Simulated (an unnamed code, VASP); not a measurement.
**BeH2 in VASP and in the unnamed code**

The input POSCAR:

```
BeH2
1.0
   -1.6217915084      1.6217915084      3.3925939757
    1.6217915084     -1.6217915084      3.3925939757
    1.6217915084      1.6217915084     -3.3925939757
Be H
2 4
Direct
    0.7500000000      0.2500000000      0.5000000000
    0.0000000000      0.0000000000      0.0000000000
    0.5220990118      0.0220990118      0.5000000000
    0.7720990118      0.7720990118      0.0000000000
    0.2279009882      0.2279009882      0.0000000000
    0.9779009882      0.4779009882      0.5000000000
```

INCAR.step1

```
  PREC = Accurate
  ENCUT = 660
  ISMEAR = 0
  SIGMA = 0.01
  LREAL = F
  LASPH = T
  NELM = 120
  NBANDS = 13
  GGA = PE
  ALGO = Normal
  EDIFF = 1E-5
  LWAVE = T
  LCHARG = F
  GGA_COMPAT = F
```

The input INCAR.step2:

```
  PREC = Accurate
  ENCUT = 660
  EDIFF = 1E-6
  ISMEAR = 0
  SIGMA = 0.01
  LREAL = F
  LASPH = T
  NELM = 120
  ALGO = Normal
  ISIF = 2
  LWAVE = F
  LCHARG = F
  METAGGA = R2SCAN
  LMIXTAU = T
  NBANDS = 13
  ISTART = 1
  GGA_COMPAT = F
```

The input KPOINTS:

```
Automatic mesh
0
Gamma
  10 10 10
```

Input for the unnamed code:

```yaml
crystal:
  lattice:
    - [-1.6217915084, 1.6217915084, 3.3925939757]
    - [1.6217915084, -1.6217915084, 3.3925939757]
    - [1.6217915084, 1.6217915084, -3.3925939757]
  atoms:
    - { symbol: Be, position: [0.75, 0.25, 0.5] }
    - { symbol: Be, position: [0.0, 0.0, 0.0] }
    - { symbol: H, position: [0.5220990118, 0.0220990118, 0.5] }
    - { symbol: H, position: [0.7720990118, 0.7720990118, 0.0] }
    - { symbol: H, position: [0.2279009882, 0.2279009882, 0.0] }
    - { symbol: H, position: [0.9779009882, 0.4779009882, 0.5] }
kpoints:
  mp_grid: { grid: [10, 10, 10] }
hamiltonian:
  xc: r2scan
scf:
  occupations: { method: fixed }
  n_extra_bands: 5
output:
  forces: true
  stress: true
  eigenvalues: true
```

Alike in both runs: task single point; functional r2SCAN; k mesh 10 × 10 × 10; no spin polarisation.

```csv
,VASP,unnamed code
version,VASP 6.6.1,unnamed code
potentials or method,"VASP PAW PBE potentials, release 64 (Be, H)","plane waves, PAW"
plane-wave cutoff (eV),660,500
occupations,"gaussian, width 0.01 eV",fixed
valence electrons in the cell,8,8
```

```tsv
	VASP	unnamed code	unnamed code less VASP
gap on the k mesh at the Fermi level (eV)	2.75	2.75	0.000
pressure (GPa)	-2.2	-2.5	-0.35
traceless stress, the component that is largest in VASP (GPa)	-0.52	-0.54	-0.021
rms of the force components (eV/Å)	0.026	0.028	+0.0026
```

VASP's potentials were made for PBE, not for r2SCAN. Atom by atom the forces differ by 0.003 eV/Å (rms over components).

How long it took:

|  | VASP | unnamed code |
| --- | --- | --- |
| wall time | not given | 2.4 s |
| run on | 1 core | 2 threads |
| processor | Intel Xeon 8481C | Arm Neoverse V2 |
| launch command | `mpirun -np 1 vasp_std > vasp.out` | `dft run input.yaml --threads 2 --pin off --max-ram 3686MiB --backend cpu --events-out ev --progress --plain --runs-dir out` |

Each run was timed once on a host shared with other jobs, which can slow it. A time includes anything else that the run computed. The unnamed code was a development build. These times show the scale of the cost.
